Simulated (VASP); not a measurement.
Write the native input for VASP 6.6.1 that does the following.

- Task: relaxation of cell and atoms
- Functional: PBE
- Potentials or basis: VASP PAW PBE potentials, release 64 (C, O)
- Cutoff: 600 eV
- k mesh: 10 × 10 × 10
- Occupations: gaussian, width 0.01 eV
- Spin: no spin polarisation
- Target pressure: 38.6 GPa
- Dipole correction: no
- Further INCAR settings: ALGO = Normal; EDIFF = 1e-06; IBRION = 2; EDIFFG = -0.002; NSW = 80; ISIF = 3

The structure of CO2 lies in POSCAR:

```
CO2
1.0
   -1.8062661734      1.8062661734      2.9614318672
    1.8062661734     -1.8062661734      2.9614318672
    1.8062661734      1.8062661734     -2.9614318672
C O
2 4
Direct
    0.0000000000      0.0000000000      0.0000000000
    0.7500000000      0.2500000000      0.5000000000
    0.3750000000      0.3224336341      0.4474336341
    0.6775663659      0.1250000000      0.0525663659
    0.8750000000      0.9275663659      0.5525663659
    0.0724336341      0.6250000000      0.9474336341
```

The input as run:

INCAR

```
SYSTEM = CO2
ALGO     = Normal         ! electronic algorithm
EDIFF    = 1E-6           ! SCF threshold, eV
EDIFFG   = -0.002         ! ionic threshold
ENCUT    = 600            ! plane-wave cutoff, eV
GGA      = PE             ! functional
IBRION   = 2              ! ionic algorithm
ISIF     = 3              ! what is computed and relaxed
ISMEAR   = 0              ! smearing method
LASPH    = .TRUE.         ! aspherical terms in the spheres
LCHARG   = .FALSE.        ! write CHGCAR
LREAL    = .FALSE.        ! projectors in reciprocal space
LWAVE    = .FALSE.        ! write WAVECAR
NELM     = 100            ! most SCF steps
NSW      = 80             ! ionic steps
PREC     = Accurate       ! precision mode
PSTRESS  = 386.0        
SIGMA    = 0.01           ! smearing width, eV
```

KPOINTS

```
k-points
0
G
  10 10 10
  0 0 0
```

Potentials or basis: VASP PAW PBE potentials, release 64 (C, O).

The run is started by

```bash
$ cat potpaw_PBE.64/C/POTCAR potpaw_PBE.64/O/POTCAR > POTCAR
$ mpirun -np 1 vasp_std > vasp.out
```

Results of the run:

```
Relaxed volume                                             : 6.45 Å³/atom
Relaxed cell                                               : a = 3.916 Å, b = 3.916 Å, c = 3.916 Å, α = 125.10°, β = 125.10°, γ = 81.37°
Space group after relaxing (to 0.1 Å)                      : I-42d (No. 122)
Energy change on relaxing (the run minimises the enthalpy) : -2.6 meV/atom
Ionic steps                                                : 13
Pressure after relaxing                                    : 38.6 GPa
Band gap on the k mesh                                     : 7.54 eV (least direct gap 7.78 eV)
```

Caveat: the cell is relaxed towards a set pressure, so the run minimises the enthalpy, not the energy.

Run time: 2.5 min on 1 thread of Intel(R) Xeon(R) 6975P-C (Granite Rapids), with other jobs on the host, peak memory 0.22 GiB.
